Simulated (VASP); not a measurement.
# CdS (P6_3mc) in VASP: a series of runs

Runs on CdS. Level: PBE. Tasks: single point, relaxation of cell and atoms.

All numbers are computed with VASP 6.6.1; they aren't measurements. Logs are shortened: lines on timing, memory, paths and dates and some standing lists are left out, and cuts for length are marked.

### Step 1. The cell of the first run

The structure is hexagonal, space group P6_3mc (No. 186). Conventional cell: a = 3.293 Å, b = 3.293 Å, c = 7.097 Å, α = 90.00°, β = 90.00°, γ = 120.00°. Within 2.9 Å of Cd (site symmetry 3m) lie 4 S at 2.20 to 2.33 Å. S (site symmetry 3m) has 4 Cd at 2.20 to 2.33 Å within 2.9 Å.

### Step 2. Single point, PBE

Input file INCAR:

```
SYSTEM = CdS
PREC = Accurate
ENCUT = 630
EDIFF = 1E-6
ISMEAR = 0
SIGMA = 0.02
LREAL = .FALSE.
LASPH = .TRUE.
NELM = 120
ALGO = Normal
ISIF = 2
LWAVE = .FALSE.
LCHARG = .FALSE.
GGA = PE
NBANDS = 34
GGA_COMPAT = .FALSE.
```

Input file KPOINTS:

```
regular mesh
0
G
  9 9 4
  0 0 0
```

Input file POSCAR:

```
CdS
1.0
    3.2930459470      0.0000000000      0.0000000000
   -1.6465229735      2.8518614459      0.0000000000
    0.0000000000      0.0000000000      7.0970511318
Cd S
2 2
Direct
    0.6666666667      0.3333333333      0.5331967369
    0.3333333333      0.6666666667      0.0331967369
    0.6666666667      0.3333333333      0.8438032631
    0.3333333333      0.6666666667      0.3438032631
```

Potentials or basis: VASP PAW PBE potentials, release 64 (Cd_sv_GW, S).

Command:

```sh
> cat potpaw_PBE.64/Cd_sv_GW/POTCAR potpaw_PBE.64/S/POTCAR > POTCAR
> mpirun -np 1 vasp_std > vasp.out
```

OUTCAR:

```text
SYSTEM = CdS
   PREC = Accurate
   ENCUT = 630
   EDIFF = 1E-6
   ISMEAR = 0
   LREAL = .FALSE.
   LASPH = .TRUE.
   NELM = 120
   ISIF = 2
   GGA = PE

 ion  position               nearest neighbor table
   1  0.667  0.333  0.533-   3 2.20   4 2.33   4 2.33   4 2.33
   2  0.333  0.667  0.033-   4 2.20   3 2.33   3 2.33   3 2.33
   3  0.667  0.333  0.844-   1 2.20   2 2.33   2 2.33   2 2.33
   4  0.333  0.667  0.344-   2 2.20   1 2.33   1 2.33   1 2.33

  LATTYP: Found a hexagonal cell.
 ALAT       =     3.2930459470
 C/A-ratio  =     2.1551631061

  Lattice vectors:

 A1 = (   3.2930459470,   0.0000000000,   0.0000000000)
 A2 = (  -1.6465229735,   2.8518614459,   0.0000000000)
 A3 = (   0.0000000000,   0.0000000000,   7.0970511318)

Analysis of symmetry for initial positions (statically):
=====================================================================
 Subroutine PRICEL returns:
 Original cell was already a primitive cell.

 Routine SETGRP: Setting up the symmetry group for a
 hexagonal supercell.

 Subroutine GETGRP returns: Found 12 space group operations
 (whereof  6 operations were pure point group operations)
 out of a pool of 24 trial point group operations.

The static configuration has the point symmetry C_3v.
 The point group associated with its full space group is C_6v.

Analysis of symmetry for dynamics (positions and initial velocities):
=====================================================================
 Subroutine PRICEL returns:
 Original cell was already a primitive cell.

 Routine SETGRP: Setting up the symmetry group for a
 hexagonal supercell.

 Subroutine GETGRP returns: Found 12 space group operations
 (whereof  6 operations were pure point group operations)
 out of a pool of 24 trial point group operations.

The dynamic configuration has the point symmetry C_3v.
 The point group associated with its full space group is C_6v.

 Subroutine INISYM returns: Found 12 space group operations
 (whereof  6 operations are pure point group operations),
 and found     1 'primitive' translations

----------------------------------------------------------------------------------------

                                     Primitive cell

  volume of cell :      66.6506

  direct lattice vectors                    reciprocal lattice vectors
     3.293045947  0.000000000  0.000000000     0.303670224  0.175324086  0.000000000
    -1.646522973  2.851861446  0.000000000     0.000000000  0.350648171  0.000000000
     0.000000000  0.000000000  7.097051132     0.000000000  0.000000000  0.140903592

  length of vectors
     3.293045947  3.293045947  7.097051132     0.350648171  0.350648171  0.140903592

  position of ions in fractional coordinates (direct lattice)
     0.666666667  0.333333333  0.533196737
     0.333333333  0.666666667  0.033196737
     0.666666667  0.333333333  0.843803263
     0.333333333  0.666666667  0.343803263

  ion indices of the primitive-cell ions
   primitive index   ion index
                 1           1
                 2           2
                 3           3
                 4           4

----------------------------------------------------------------------------------------

 KPOINTS: regular mesh

Automatic generation of k-mesh.
 Grid dimensions read from file:
 generate k-points for:    9    9    4

 Generating k-lattice:

  Cartesian coordinates                     Fractional coordinates (reciprocal lattice)
     0.033741136  0.019480454  0.000000000     0.111111111  0.000000000  0.000000000
     0.000000000  0.038960908  0.000000000     0.000000000  0.111111111  0.000000000
     0.000000000  0.000000000  0.035225898     0.000000000  0.000000000  0.250000000

  Length of vectors
     0.038960908  0.038960908  0.035225898

  Shift w.r.t. Gamma in fractional coordinates (k-lattice)
     0.000000000  0.000000000  0.000000000

 Subroutine IBZKPT returns following result:
 ===========================================

 Found     36 irreducible k-points:

 Following reciprocal coordinates:
            Coordinates               Weight
  0.000000  0.000000  0.000000      1.000000
  0.111111  0.000000  0.000000      6.000000
  0.222222  0.000000  0.000000      6.000000
  0.333333  0.000000  0.000000      6.000000
  0.444444  0.000000  0.000000      6.000000
  0.111111  0.111111  0.000000      6.000000
[... 16 lines left out ...]
  0.333333  0.222222  0.250000     24.000000
  0.333333  0.333333  0.250000      4.000000
 [... further k-points ...]
   k-points           NKPTS =     36   k-points in BZ     NKDIM =     36   number of bands    NBANDS=     34
   number of dos      NEDOS =    301   number of ions     NIONS =      4
   total plane-waves  NPLWV =  47040
   dimension x,y,z NGX =    28 NGY =   28 NGZ =   60
   dimension x,y,z NGXF=    56 NGYF=   56 NGZF=  120
   ions per type =               2   2
   NGX,Y,Z   is equivalent  to a cutoff of  14.14, 14.14, 14.05 a.u.
[... 24 lines left out ...]
   EMIN   =  10.00;   EMAX   =-10.00  energy-range for DOS
   EFERMI =   0.00;   METHOD = LEGACY
   ISMEAR =     0;   SIGMA  =   0.02  broadening in eV -4-tet -1-fermi 0-gaus
   EFERMI_NEDOS =   21; number of points for ismear=-14 and -15
   IALGO  =     38    algorithm
   IMIX   =      4    mixing-type and parameters
     AMIX     =   0.40;   BMIX     =  1.00
     AMIX_MAG =   1.60;   BMIX_MAG =  1.00
  volume/ion in A,a.u.               =      16.66       112.45
  Fermi-wavevector in a.u.,A,eV,Ry     =   1.507097  2.848001 30.903479  2.271342
  Thomas-Fermi vector in A             =   2.617728
   LORBIT       =      0    0 simple, 1 ext, 2 COOP (PROOUT), +10 PAW based schemes
   GGA     = PE    functional components
   LHFCALC =     F    Hartree Fock is set to
   AEXX    =    0.0000 exact exchange contribution
   IVDW    =     0    specifies the selected vdW correction
   LEPSILON=     F    determine dielectric tensor
   LRPA    =     F    only Hartree local field effects (RPA)
 non-spin polarized calculation
 Gauss-broadening in eV      SIGMA  =   0.02
  energy-cutoff  :      630.00
  volume of cell :       66.65
 maximum number of plane-waves:      2412
 NGX is ok and might be reduce to    28

 number of electron      51.9999991 magnetization

 Free energy of the ion-electron system (eV)
  ---------------------------------------------------
  ext. energy  EPLUGINS =         0.00000000
  ---------------------------------------------------
  free energy    TOTEN  =        -7.95677982 eV

  energy without entropy =       -7.95671017  energy(sigma->0) =       -7.95674499

 E-fermi :   8.4977     XC(G=0): -11.4653

 val. band max:        8.4976993949   @ k =   0.0000   0.0000   0.0000
 cond. band min:       8.4976995420   @ k =   0.0000   0.0000   0.0000
 fundamental gap:      0.0000001471
 Fermi energy:         8.4976994687

 k-point     1 :       0.0000    0.0000    0.0000
  band No.  band energies     occupation
      1     -95.0479      2.00000
      2     -95.0478      2.00000
      3     -56.1330      2.00000
      4     -56.1313      2.00000
      5     -56.1086      2.00000
      6     -56.1086      2.00000
[... 26 lines left out ...]
     33      16.9732      0.00000
     34      16.9732      0.00000

 k-point     2 :       0.1111    0.0000    0.0000
  band No.  band energies     occupation
      1     -95.0478      2.00000
      2     -95.0478      2.00000
      3     -56.1328      2.00000
      4     -56.1312      2.00000
      5     -56.1103      2.00000
      6     -56.1103      2.00000
[... 26 lines left out ...]
     33      16.4084      0.00000
     34      17.3919      0.00000

 k-point     3 :       0.2222    0.0000    0.0000
  band No.  band energies     occupation
      1     -95.0476      2.00000
      2     -95.0475      2.00000
      3     -56.1322      2.00000
      4     -56.1308      2.00000
      5     -56.1147      2.00000
      6     -56.1145      2.00000
[... 26 lines left out ...]
     33      16.5448      0.00000
     34      17.7172      0.00000
[... 704 lines left out ...]
 k-point    23 :       0.3333    0.2222    0.2500
  band No.  band energies     occupation
      1     -95.0470      2.00000
      2     -95.0470      2.00000
      3     -56.1306      2.00000
      4     -56.1303      2.00000
      5     -56.1211      2.00000
      6     -56.1211      2.00000
[... 26 lines left out ...]
     33      16.6868      0.00000
     34      17.2534      0.00000

 k-point    24 :       0.3333    0.3333    0.2500
  band No.  band energies     occupation
      1     -95.0470      2.00000
      2     -95.0470      2.00000
      3     -56.1303      2.00000
      4     -56.1303      2.00000
      5     -56.1193      2.00000
      6     -56.1193      2.00000
[... 26 lines left out ...]
     33      17.9302      0.00000
     34      18.3873      0.00000

 [... further k-points ...]

------------------------ aborting loop because EDIFF is reached ----------------------------------------

  FORCE on cell =-STRESS in cart. coord.  units (eV):
  Direction    XX          YY          ZZ          XY          YZ          ZX
  --------------------------------------------------------------------------------------
  -------------------------------------------------------------------------------------
  Total       20.6375244     20.6375244     20.6760054     -0.0000000      0.0000000      0.0000000
  in kB      496.0940693    496.0940693    497.0190927     -0.0000000      0.0000000      0.0000000
  external PRESSURE =     496.4024104 kB  Pullay stress =       0.0000000 kB

 VOLUME and BASIS-vectors are now :
 -----------------------------------------------------------------------------
  energy-cutoff  :      630.00
  volume of cell :       66.65
      direct lattice vectors                 reciprocal lattice vectors
     3.293045947  0.000000000  0.000000000     0.303670224  0.175324086  0.000000000
    -1.646522973  2.851861446  0.000000000     0.000000000  0.350648171  0.000000000
     0.000000000  0.000000000  7.097051132     0.000000000  0.000000000  0.140903592

 POSITION                                       TOTAL-FORCE (eV/Angst)
 -----------------------------------------------------------------------------------
      1.64652      0.95062      3.78412        -0.000000      0.000000      0.013416
     -0.00000      1.90124      0.23560         0.000000     -0.000000      0.013416
      1.64652      0.95062      5.98851        -0.000000      0.000000     -0.013416
     -0.00000      1.90124      2.43999        -0.000000      0.000000     -0.013416
 -----------------------------------------------------------------------------------
    total drift:                               -0.000001      0.000000      0.005274

  FREE ENERGIE OF THE ION-ELECTRON SYSTEM (eV)
  ---------------------------------------------------
  free  energy   TOTEN  =        -7.9567798189 eV

  energy  without entropy=       -7.9567101659  energy(sigma->0) =       -7.95674499
```

Wall time 53 s (1 thread of Intel Xeon 6975P-C (Granite Rapids), shared host); peak memory 0.27 GiB.

What came out:

- Free energy: -7.9568 eV
- Pressure: 49.6 GPa
- Largest force: 0.013 eV/Å
- Band gap on the k mesh: zero (filled and empty bands touch)

Forces in eV/Å, atoms in the order of the input:
```
Cd   0.000  0.000  0.013
Cd   0.000  0.000  0.013
S    0.000  0.000 -0.013
S    0.000  0.000 -0.013
```

Stress tensor (GPa, compression positive):
```
49.61  0.00  0.00
 0.00 49.61  0.00
 0.00  0.00 49.70
```

Caveat: the cell stands under pressure; semilocal functionals underestimate gaps, and a narrow one can read as zero.

### Step 3. Relaxation of cell and atoms, PBE, target pressure -1 GPa, at which the enthalpy is minimised

This run uses another cell than the first one, of 26.30 Å³/atom.

Input file INCAR:

```
PREC     = Accurate       # precision mode
ENCUT    = 600            # plane-wave cutoff, eV
EDIFF    = 1E-6           # SCF threshold, eV
ISMEAR   = 0              # smearing method
SIGMA    = 0.02           # smearing width, eV
LREAL    = F              # projectors in reciprocal space
LASPH    = T              # aspherical terms in the spheres
NELM     = 60             # most SCF steps
ALGO     = Normal         # electronic algorithm
ISIF     = 3              # what is computed and relaxed
LWAVE    = F              # write WAVECAR
LCHARG   = F              # write CHGCAR
GGA      = PE             # functional
IBRION   = 2              # ionic algorithm
NSW      = 70             # ionic steps
EDIFFG   = -0.008         # ionic threshold
PSTRESS  = -10.0
```

Input file KPOINTS:

```
regular mesh
0
Gamma
  9 9 4
```

Input file POSCAR:

```
CdS
1.0
    4.2102427966      0.0000000000      0.0000000000
   -2.1051213983      3.6461772180      0.0000000000
    0.0000000000      0.0000000000      6.8530499435
Cd S
2 2
Direct
    0.6666666667      0.3333333333      0.5002641355
    0.3333333333      0.6666666667      0.0002641355
    0.6666666667      0.3333333333      0.8767358645
    0.3333333333      0.6666666667      0.3767358645
```

Potentials or basis: VASP PAW PBE potentials, release 64 (Cd, S).

Command:

```sh
> cat potpaw_PBE.64/Cd/POTCAR potpaw_PBE.64/S/POTCAR > POTCAR
> mpirun -np 1 vasp_std > vasp.out
```

Wall time 81 s (1 thread of Intel Xeon 6975P-C (Granite Rapids), shared host); peak memory 0.31 GiB.

It converged, with:

| Quantity | Value |
| --- | --- |
| Free energy | -12.2934 eV |
| Relaxed volume | 26.68 Å³/atom |
| Relaxed cell | a = 4.231 Å, b = 4.231 Å, c = 6.886 Å, α = 90.00°, β = 90.00°, γ = 120.00° |
| Space group after relaxing (to 0.1 Å) | P6_3mc (No. 186) |
| Energy change on relaxing (the run minimises the enthalpy) | +1.5 meV/atom |
| Ionic steps | 3 |
| Pressure after relaxing | -1.0 GPa |
| Band gap on the k mesh | 1.05 eV |

Step by step:
```csv
step,energy change (eV),largest force (eV/Å),pressure (GPa),volume (Å³)
1,0.0000,0.0016,-0.28,105.20
2,0.0080,0.0017,-1.12,107.01
3,0.0062,0.0016,-1.00,106.73
```

Final structure:
```
CELL_PARAMETERS angstrom
4.23052 0.00000 0.00000
-2.11526 3.66374 0.00000
0.00000 0.00000 6.88619
ATOMIC_POSITIONS crystal
Cd 0.66667 0.33333 0.50025
Cd 0.33333 0.66667 0.00025
S 0.66667 0.33333 0.87675
S 0.33333 0.66667 0.37675
```

Levels at points of the mesh, in eV from the valence-band top:
```
           k point  band 14  band 15  band 16  band 17  band 18  band 19  band 20  band 21  band 22
(0.00, 0.00, 0.00)    -0.66    -0.66    -0.04     0.00     0.00     1.05     2.70     6.48     6.48
(0.00, 0.00, 0.50)    -2.31    -0.34    -0.34    -0.34    -0.34     2.70     2.70     6.11     6.11
```

Caveat: the cell is relaxed towards a set pressure, so the run minimises the enthalpy, not the energy.

### Step 4. Relaxation of cell and atoms, PBE, target pressure 90 GPa, at which the enthalpy is minimised

This run uses another cell than the first one, of 15.38 Å³/atom.

Input file INCAR:

```
PREC = Accurate
ENCUT = 600
EDIFF = 1E-7
ISMEAR = 0
SIGMA = 0.1
LREAL = F
LASPH = T
NELM = 60
ALGO = Normal
ISIF = 3
LWAVE = F
LCHARG = F
GGA = PE
IBRION = 2
NSW = 70
EDIFFG = -0.008
PSTRESS = 900.0
```

Input file KPOINTS:

```
Automatic mesh
0
Gamma
  15 15 6
```

Input file POSCAR:

```
CdS
1.0
    3.2063919106      0.0000000000      0.0000000000
   -1.6031959553      2.7768168490      0.0000000000
    0.0000000000      0.0000000000      6.9102975494
Cd S
2 2
Direct
    0.6666666667      0.3333333333      0.5331967369
    0.3333333333      0.6666666667      0.0331967369
    0.6666666667      0.3333333333      0.8438032631
    0.3333333333      0.6666666667      0.3438032631
```

Command:

```sh
> cat potpaw_PBE.64/Cd/POTCAR potpaw_PBE.64/S/POTCAR > POTCAR
> mpirun -np 1 vasp_std > vasp.out
```

Run time: 34 min. Hardware: 1 thread of Intel Xeon 6975P-C (Granite Rapids), shared host; peak memory 0.32 GiB.

It converged, with:

* Free energy: -2.4367 eV
* Relaxed volume: 12.71 Å³/atom
* Relaxed cell: a = 2.530 Å, b = 2.530 Å, c = 9.171 Å, α = 90.00°, β = 90.00°, γ = 120.00°
* Space group after relaxing (to 0.1 Å): P6_3mc (No. 186)
* Energy change on relaxing (the run minimises the enthalpy): +801.0 meV/atom
* Ionic steps: 32
* Pressure after relaxing: 90.0 GPa
* Band gap on the k mesh: zero (bands 18 and 19 overlap by 6.09 eV)

Stress tensor (GPa, compression positive):
```
90.07  0.00  0.00
 0.00 90.07  0.00
 0.00  0.00 89.99
```

The path:
```csv
step,energy change (eV),largest force (eV/Å),pressure (GPa),volume (Å³)
1,0.0000,0.3847,75.08,61.53
2,8.3284,2.4336,171.60,49.60
3,1.4548,0.7702,91.46,58.64
4,1.5630,0.7962,92.69,58.45
5,1.9210,0.1622,91.61,57.34
6,3.0331,1.7309,91.01,54.56
7,6.9323,7.4205,133.05,47.55
8,4.2086,4.5006,98.26,51.81
9,5.3062,6.1033,111.61,49.75
10,5.3095,6.1073,111.72,49.71
11,5.3244,6.1195,112.14,49.61
12,5.3802,6.1417,113.14,49.38
13,5.6516,6.2034,116.85,48.88
14,5.5034,5.9551,115.23,48.99
15,5.0812,5.2477,110.56,49.32
16,4.3304,3.9916,102.00,49.98
17,3.1428,2.0209,87.70,51.32
18,1.6461,0.4056,67.70,54.07
19,2.2888,0.6112,76.77,52.66
20,2.3801,0.7558,77.97,52.49
21,2.5402,0.6418,80.33,52.15
22,3.0573,0.2838,87.87,51.12
23,3.2808,0.1332,91.11,50.72
24,3.2610,0.1464,90.82,50.75
25,3.2435,0.1108,90.59,50.78
26,3.1922,0.0060,89.88,50.87
27,3.1941,0.0102,89.89,50.87
28,3.1954,0.0129,89.91,50.87
29,3.1993,0.0095,89.98,50.86
30,3.2055,0.0042,90.06,50.85
31,3.2065,0.0032,90.07,50.85
32,3.2038,0.0013,90.04,50.85
```

Final structure:
```
Cd S
1.0
     2.53035    0.00000    0.00000
    -1.26518    2.19135    0.00000
     0.00000    0.00000    9.17111
Cd S
2 2
Direct
  0.66667 0.33333 0.55951
  0.33333 0.66667 0.05951
  0.66667 0.33333 0.81749
  0.33333 0.66667 0.31749
```

Levels at points of the mesh, in eV from the Fermi level:
| k point | band 16 | band 17 | band 18 | band 19 | band 20 | band 21 |
| --- | --- | --- | --- | --- | --- | --- |
| (0.00, 0.00, 0.00) | 0.51 | 1.48 | 4.01 | 4.01 | 4.13 | 4.13 |
| (0.00, 0.00, 0.50) | -3.63 | 4.07 | 4.07 | 4.07 | 4.07 | 5.88 |

Caveat: the cell is relaxed towards a set pressure, so the run minimises the enthalpy, not the energy; the volume moved by over 15 % at a fixed basis, so the end points are rough.

### Step 5. Overview

```tsv
task	potentials or basis	cell	k mesh	cutoff (eV)	smearing	gap on the mesh (eV)	pressure (GPa)
single point	VASP PAW PBE potentials, release 64 (Cd_sv_GW, S)	a = 3.293, b = 3.293, c = 7.097 Å, angles 90.0, 90.0, 120.0°, 4 atoms, atomic positions A	9 × 9 × 4	630	gaussian 0.02 eV	none	49.6
relaxation of cell and atoms	VASP PAW PBE potentials, release 64 (Cd, S)	relaxed to -1 GPa from a = 4.210, b = 4.210, c = 6.853 Å, angles 90.0, 90.0, 120.0°, 4 atoms, atomic positions B	9 × 9 × 4	600	gaussian 0.02 eV	1.05	-1.0
relaxation of cell and atoms	VASP PAW PBE potentials, release 64 (Cd, S)	relaxed to 90 GPa from a = 3.206, b = 3.206, c = 6.910 Å, angles 90.0, 90.0, 120.0°, 4 atoms, atomic positions A	15 × 15 × 6	600	gaussian 0.1 eV	none	90.0
```

Alike in all rows: level PBE; no spin polarisation.

Caveats: the cell is relaxed towards a set pressure, so the run minimises the enthalpy, not the energy (at least some runs); the cell stands under pressure (at least some runs); semilocal functionals underestimate gaps, and a narrow one can read as zero (at least some runs); the volume moved by over 15 % at a fixed basis, so the end points are rough (at least some runs).

Total energies depend on the potentials used, so only differences within one code and one set of settings carry meaning.
